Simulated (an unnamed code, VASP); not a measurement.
## Two plane-wave programs on NiO2

File POSCAR:

```
NiO2
1.0
    2.8111734168      0.0000000000      0.0000000000
   -1.4055867084      2.4345350124      0.0000000000
    0.0000000000      0.0000000000     29.7663340235
O Ni
2 1
Direct
    0.9966341258      0.9932682517      0.4682328553
    0.6632971855      0.3265943710      0.5317671447
    0.3299656557      0.6599313113      0.5000000000
```

Contents of INCAR.step1:

```
PREC = Accurate ; ENCUT = 520
ISMEAR = 0 ; SIGMA = 0.02
LREAL = False ; LASPH = True
NELM = 100 ; LDIPOL = True
IDIPOL = 3 ; DIPOL = 0.5 0.5 0.500
NBANDS = 18 ; GGA = PE
ALGO = Normal ; EDIFF = 1E-4
LWAVE = True ; LCHARG = False
```

The input INCAR.step2:

```
PREC = Accurate ; ENCUT = 520
EDIFF = 1E-7 ; ISMEAR = 0
SIGMA = 0.02 ; LREAL = False
LASPH = True ; NELM = 100
ALGO = Normal ; ISIF = 2
LWAVE = False ; LCHARG = False
LDIPOL = True ; IDIPOL = 3
DIPOL = 0.5 0.5 0.500 ; METAGGA = R2SCAN
LMIXTAU = True ; NBANDS = 18
ISTART = 1
```

Contents of KPOINTS:

```
Automatic mesh
0
Gamma
  12 12 1
```

Input for the unnamed code:

```yaml
crystal:
  lattice:
    - [2.8111734168, 0.0, 0.0]
    - [-1.4055867084, 2.4345350124, 0.0]
    - [0.0, 0.0, 29.7663340235]
  atoms:
    - { symbol: O, position: [0.9966341258, 0.9932682517, 0.4682328553] }
    - { symbol: Ni, position: [0.3299656557, 0.6599313113, 0.5] }
    - { symbol: O, position: [0.6632971855, 0.326594371, 0.5317671447] }
  periodic: [true, true, false]
basis:
  ecutwfc: 500
kpoints:
  mp_grid: { grid: [12, 12, 1] }
  band_path:
    path:
      - [0, 0, 0]
      - [0.5, 0, 0]
      - [0.3333333333333, 0.3333333333333, 0]
      - [0, 0, 0]
    npoints: 8
hamiltonian:
  xc: r2scan
scf:
  occupations: { method: gaussian, width: 0.02 }
output:
  forces: true
  stress: true
  eigenvalues: true
  populations: true
```

Alike in both runs: task single point; functional r2SCAN; k mesh 12 × 12 × 1; occupations gaussian, width 0.02 eV; no spin polarisation.

|  | VASP | unnamed code |
| --- | --- | --- |
| version | VASP 6.6.1 | unnamed code |
| potentials or method | VASP PAW PBE potentials, release 64 (O, Ni), cutoff 520 eV | scalar-relativistic, plane waves, PAW |
| valence electrons in the cell | 22 | 30 |

```tsv
	VASP	unnamed code	unnamed code less VASP
gap on the k mesh at the Fermi level (eV)	1.72	1.78	+0.058
least direct gap on the mesh (eV)	1.92	1.99	+0.063
rms of the force components (eV/Å)	0.142	0.194	+0.0523
```

VASP's potentials were made for PBE, not for r2SCAN. The functional is the same, so the differences come from potentials, cutoffs and numerics. VASP's potentials hold 22 valence electrons a cell and the unnamed code's 30, so a difference there can come from the potentials and not from the codes. The unnamed code's warnings: structure snapped to symmetry.

How long it took:

|  | unnamed code | VASP |
| --- | --- | --- |
| wall time | 8.3 s | not given |
| run on | 2 threads | 1 core |
| processor | Intel Xeon 6975P-C (Granite Rapids) | AMD EPYC 7R43 (Zen 3) |
| launch command | `dft run input.yaml --threads 2 --pin off --max-ram 5120MiB --backend cpu --events-out ev --progress --plain --runs-dir out` | `mpirun -np 1 vasp_std > vasp.out` |

Each run was timed once on a host shared with other jobs, which can slow it. A run may also have computed things that aren't shown. The unnamed code was a development build. These times show the scale of the cost.
